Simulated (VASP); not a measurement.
# Zr (P6_3/mmc) in VASP: single point with PBE+D3(BJ)

Aim: the single point of Zr with PBE+D3(BJ).

Everything below comes from runs of VASP 6.6.1. Logs are shortened: lines on timing, memory, paths and dates and some standing lists are left out, and cuts for length are marked.

## Step 1: The cell of the first run

It takes space group P6_3/mmc (No. 194, hexagonal). The conventional cell has a = 3.184 Å, b = 3.184 Å, c = 5.116 Å, α = 90.00°, β = 90.00°, γ = 120.00°. Zr (site symmetry -6m2) has 12 Zr at 3.15 to 3.18 Å within 4.1 Å.

## Step 2: Single point, PBE+D3(BJ)

INCAR

```
SYSTEM = Zr
ALGO = Normal
EDIFF = 1E-6
ENCUT = 500
GGA = PE
GGA_COMPAT = .False.
ISIF = 2
ISMEAR = 0
IVDW = 12
LASPH = .True.
LCHARG = .False.
LREAL = .False.
LWAVE = .False.
NBANDS = 19
NELM = 120
PREC = Accurate
SIGMA = 0.1
```

KPOINTS

```
k-points
0
Gamma
  15 15 8
  0 0 0
```

POSCAR

```
Zr
1.0
    3.1835874051      0.0000000000      0.0000000000
   -1.5917937025      2.7570675680      0.0000000000
    0.0000000000      0.0000000000      5.1155521384
Zr
2
Direct
    0.3333333333      0.6666666667      0.2500000000
    0.6666666667      0.3333333333      0.7500000000
```

Potentials or basis: VASP PAW PBE potentials, release 64 (Zr_sv).

The run is started by

```console
$ cat potpaw_PBE.64/Zr_sv/POTCAR > POTCAR
$ mpirun -np 1 vasp_std > vasp.out
```

OUTCAR:

```text
SYSTEM = Zr
   EDIFF = 1E-6
   ENCUT = 500
   GGA = PE
   ISIF = 2
   ISMEAR = 0
   IVDW = 12
   LASPH = .True.
   LREAL = .False.
   NELM = 120
   PREC = Accurate
 IVDW          = 12

 ion  position               nearest neighbor table
   1  0.333  0.667  0.250-   2 3.15   2 3.15   2 3.15   2 3.15   2 3.15   2 3.15
   2  0.667  0.333  0.750-   1 3.15   1 3.15   1 3.15   1 3.15   1 3.15   1 3.15

  LATTYP: Found a hexagonal cell.
 ALAT       =     3.1835874051
 C/A-ratio  =     1.6068514815

  Lattice vectors:

 A1 = (   3.1835874051,   0.0000000000,   0.0000000000)
 A2 = (  -1.5917937025,   2.7570675680,   0.0000000000)
 A3 = (   0.0000000000,   0.0000000000,   5.1155521384)

Analysis of symmetry for initial positions (statically):
=====================================================================
 Subroutine PRICEL returns:
 Original cell was already a primitive cell.

 Routine SETGRP: Setting up the symmetry group for a
 hexagonal supercell.

 Subroutine GETGRP returns: Found 24 space group operations
 (whereof 12 operations were pure point group operations)
 out of a pool of 24 trial point group operations.

The static configuration has the point symmetry D_3d.
 The point group associated with its full space group is D_6h.

Analysis of symmetry for dynamics (positions and initial velocities):
=====================================================================
 Subroutine PRICEL returns:
 Original cell was already a primitive cell.

 Routine SETGRP: Setting up the symmetry group for a
 hexagonal supercell.

 Subroutine GETGRP returns: Found 24 space group operations
 (whereof 12 operations were pure point group operations)
 out of a pool of 24 trial point group operations.

The dynamic configuration has the point symmetry D_3d.
 The point group associated with its full space group is D_6h.

 Subroutine INISYM returns: Found 24 space group operations
 (whereof 12 operations are pure point group operations),
 and found     1 'primitive' translations

----------------------------------------------------------------------------------------

                                     Primitive cell

  volume of cell :      44.9011

  direct lattice vectors                    reciprocal lattice vectors
     3.183587405  0.000000000  0.000000000     0.314111055  0.181352102  0.000000000
    -1.591793702  2.757067568  0.000000000     0.000000000  0.362704205  0.000000000
     0.000000000  0.000000000  5.115552138     0.000000000  0.000000000  0.195482320

  length of vectors
     3.183587405  3.183587405  5.115552138     0.362704205  0.362704205  0.195482320

  position of ions in fractional coordinates (direct lattice)
     0.333333333  0.666666667  0.250000000
     0.666666667  0.333333333  0.750000000

  ion indices of the primitive-cell ions
   primitive index   ion index
                 1           1
                 2           2

----------------------------------------------------------------------------------------

 KPOINTS: k-points

Automatic generation of k-mesh.
 Grid dimensions read from file:
 generate k-points for:   15   15    8

 Generating k-lattice:

  Cartesian coordinates                     Fractional coordinates (reciprocal lattice)
     0.020940737  0.012090140  0.000000000     0.066666667  0.000000000  0.000000000
     0.000000000  0.024180280  0.000000000     0.000000000  0.066666667  0.000000000
     0.000000000  0.000000000  0.024435290     0.000000000  0.000000000  0.125000000

  Length of vectors
     0.024180280  0.024180280  0.024435290

  Shift w.r.t. Gamma in fractional coordinates (k-lattice)
     0.000000000  0.000000000  0.000000000

 Subroutine IBZKPT returns following result:
 ===========================================

 Found    135 irreducible k-points:

 Following reciprocal coordinates:
            Coordinates               Weight
  0.000000  0.000000  0.000000      1.000000
  0.066667 -0.000000  0.000000      6.000000
  0.133333 -0.000000  0.000000      6.000000
  0.200000 -0.000000  0.000000      6.000000
  0.266667 -0.000000  0.000000      6.000000
  0.333333  0.000000  0.000000      6.000000
[... 16 lines left out ...]
  0.333333  0.200000  0.000000     12.000000
  0.400000  0.200000  0.000000      6.000000
 [... further k-points ...]
   k-points           NKPTS =    135   k-points in BZ     NKDIM =    135   number of bands    NBANDS=     19
   number of dos      NEDOS =    301   number of ions     NIONS =      2
   total plane-waves  NPLWV =  23040
   dimension x,y,z NGX =    24 NGY =   24 NGZ =   40
   dimension x,y,z NGXF=    48 NGYF=   48 NGZF=   80
   ions per type =               2
   NGX,Y,Z   is equivalent  to a cutoff of  12.53, 12.53, 13.00 a.u.
   NGXF,Y,Z  is equivalent  to a cutoff of  25.07, 25.07, 26.00 a.u.
 SYSTEM =  Zr
   PREC   = accura    normal or accurate (medium, high low for compatibility)
   ISTART =      0    job   : 0-new  1-cont  2-samecut
   ICHARG =      2    charge: 1-file 2-atom 10-const
   ISPIN  =      1    spin polarized calculation?
   LNONCOLLINEAR =      F non collinear calculations
   LSORBIT =      F    spin-orbit coupling
   LASPH  =      T    aspherical Exc in radial PAW
   ENCUT  =  500.0 eV  36.75 Ry    6.06 a.u.   5.80  5.80  9.33*2*pi/ulx,y,z
   NELM   =    120;   NELMIN=  2; NELMDL= -5     # of ELM steps
   EDIFF  = 0.1E-05   stopping-criterion for ELM
   LREAL  =      F    real-space projection
   EDIFFG = 0.1E-04   stopping-criterion for IOM
   NSW    =      0    number of steps for IOM
   IBRION =     -1    ionic relax: 0-MD 1-quasi-New 2-CG
   NFREE  =      0    steps in history (QN), initial steepest desc. (CG)
   ISIF   =      2    stress and relaxation
   ISYM   =      2    0-nonsym 1-usesym 2-fastsym
   POTIM  = 0.5000    time-step for ionic-motion
   TEBEG  =    0.0;   TEEND  =   0.0 temperature during run
   PSTRESS=    0.0 pullay stress
   NELECT =      24.0000    total number of electrons
   NUPDOWN=      -1.0000    fix difference up-down
   EMIN   =  10.00;   EMAX   =-10.00  energy-range for DOS
   EFERMI =   0.00;   METHOD = LEGACY
   ISMEAR =     0;   SIGMA  =   0.10  broadening in eV -4-tet -1-fermi 0-gaus
   EFERMI_NEDOS =   21; number of points for ismear=-14 and -15
   IALGO  =     38    algorithm
   IMIX   =      4    mixing-type and parameters
     AMIX     =   0.40;   BMIX     =  1.00
     AMIX_MAG =   1.60;   BMIX_MAG =  1.00
  volume/ion in A,a.u.               =      22.45       151.50
  Fermi-wavevector in a.u.,A,eV,Ry     =   1.328596  2.510683 24.016567  1.765168
  Thomas-Fermi vector in A             =   2.457822
   LORBIT       =      0    0 simple, 1 ext, 2 COOP (PROOUT), +10 PAW based schemes
   GGA     = PE    functional components
   LHFCALC =     F    Hartree Fock is set to
   AEXX    =    0.0000 exact exchange contribution
   IVDW    =    12    specifies the selected vdW correction
   LEPSILON=     F    determine dielectric tensor
   LRPA    =     F    only Hartree local field effects (RPA)
 non-spin polarized calculation
 Gauss-broadening in eV      SIGMA  =   0.10
  energy-cutoff  :      500.00
  volume of cell :       44.90
 maximum number of plane-waves:      1158
 NGX is ok and might be reduce to    24

 number of electron      24.0000000 magnetization

 Free energy of the ion-electron system (eV)
  ---------------------------------------------------
  ext. energy  EPLUGINS =         0.00000000
  ---------------------------------------------------
  free energy    TOTEN  =       -17.02211649 eV

  energy without entropy =      -17.01213792  energy(sigma->0) =      -17.01712721

 E-fermi :   9.4244     XC(G=0): -11.2479

 val. band max:        9.4126295420   @ k =   0.3333   0.3333   0.5000
 cond. band min:       9.4327074964   @ k =   0.2000   0.1333   0.3750
 fundamental gap:      0.0200779543
 Fermi energy:         9.4244356585

 k-point     1 :       0.0000    0.0000    0.0000
  band No.  band energies     occupation
      1     -39.3612      2.00000
      2     -39.1875      2.00000
      3     -17.9421      2.00000
      4     -16.9676      2.00000
      5     -16.9676      2.00000
      6     -16.8318      2.00000
[... 11 lines left out ...]
     18      11.6749      0.00000
     19      14.0230      0.00000

 k-point     2 :       0.0667   -0.0000    0.0000
  band No.  band energies     occupation
      1     -39.3552      2.00000
      2     -39.1849      2.00000
      3     -17.9269      2.00000
      4     -17.0027      2.00000
      5     -16.9789      2.00000
      6     -16.8535      2.00000
[... 11 lines left out ...]
     18      11.5571      0.00000
     19      14.1100      0.00000

 k-point     3 :       0.1333   -0.0000    0.0000
  band No.  band energies     occupation
      1     -39.3381      2.00000
      2     -39.1775      2.00000
      3     -17.8825      2.00000
      4     -17.1019      2.00000
      5     -17.0102      2.00000
      6     -16.9545      2.00000
[... 11 lines left out ...]
     18      11.4495      0.00000
     19      14.3090      0.00000

 k-point     4 :       0.2000   -0.0000    0.0000
  band No.  band energies     occupation
      1     -39.3121      2.00000
      2     -39.1673      2.00000
      3     -17.8128      2.00000
      4     -17.2476      2.00000
      5     -17.0983      2.00000
      6     -17.0544      2.00000
[... 407 lines left out ...]
     18      14.4434      0.00000
     19      15.1937      0.00000

 k-point    23 :       0.3333    0.2000    0.0000
  band No.  band energies     occupation
      1     -39.1923      2.00000
      2     -39.1455      2.00000
      3     -17.6606      2.00000
      4     -17.5080      2.00000
      5     -17.4239      2.00000
      6     -17.3195      2.00000
[... 11 lines left out ...]
     18      14.4166      0.00000
     19      15.9232      0.00000

 k-point    24 :       0.4000    0.2000    0.0000
  band No.  band energies     occupation
      1     -39.1829      2.00000
      2     -39.1477      2.00000
      3     -17.6849      2.00000
      4     -17.5031      2.00000
      5     -17.3830      2.00000
      6     -17.3536      2.00000
[... 11 lines left out ...]
     18      14.4066      0.00000
     19      16.1353      0.00000

 [... further k-points ...]

------------------------ aborting loop because EDIFF is reached ----------------------------------------

 Edisp (eV)   -1.09742

 E8    (eV) :    -0.5637

  FORCE on cell =-STRESS in cart. coord.  units (eV):
  Direction    XX          YY          ZZ          XY          YZ          ZX
  --------------------------------------------------------------------------------------
  -------------------------------------------------------------------------------------
  Total       0.00227     0.00227     0.00144     0.00000     0.00000     0.00000
  in kB       0.08108     0.08108     0.05148     0.00000     0.00000     0.00000
  external pressure =        0.07 kB  Pullay stress =        0.00 kB

 VOLUME and BASIS-vectors are now :
 -----------------------------------------------------------------------------
  energy-cutoff  :      500.00
  volume of cell :       44.90
      direct lattice vectors                 reciprocal lattice vectors
     3.183587405  0.000000000  0.000000000     0.314111055  0.181352102  0.000000000
    -1.591793702  2.757067568  0.000000000     0.000000000  0.362704205  0.000000000
     0.000000000  0.000000000  5.115552138     0.000000000  0.000000000  0.195482320

 POSITION                                       TOTAL-FORCE (eV/Angst)
 -----------------------------------------------------------------------------------
     -0.00000      1.83805      1.27889        -0.000000      0.000000      0.000000
      1.59179      0.91902      3.83666         0.000000     -0.000000      0.000000
 -----------------------------------------------------------------------------------
    total drift:                               -0.000000      0.000000     -0.000000

  FREE ENERGIE OF THE ION-ELECTRON SYSTEM (eV)
  ---------------------------------------------------
  free  energy   TOTEN  =       -18.1195318745 eV

  energy  without entropy=      -18.1095533054  energy(sigma->0) =      -18.11454259
```

Run time: 62 s. Hardware: 1 thread of Intel Xeon 8481C, shared host; peak memory 0.23 GiB.

What came out:

| Property | Result |
| --- | --- |
| Free energy | -18.1195 eV |
| Pressure | 0.0 GPa |
| Band gap on the k mesh | zero (bands 12 and 13 overlap by 1.30 eV) |
| Dispersion energy per atom | -0.549 eV |

The gap in the log of VASP goes by the Fermi energy; the results here count the filled bands.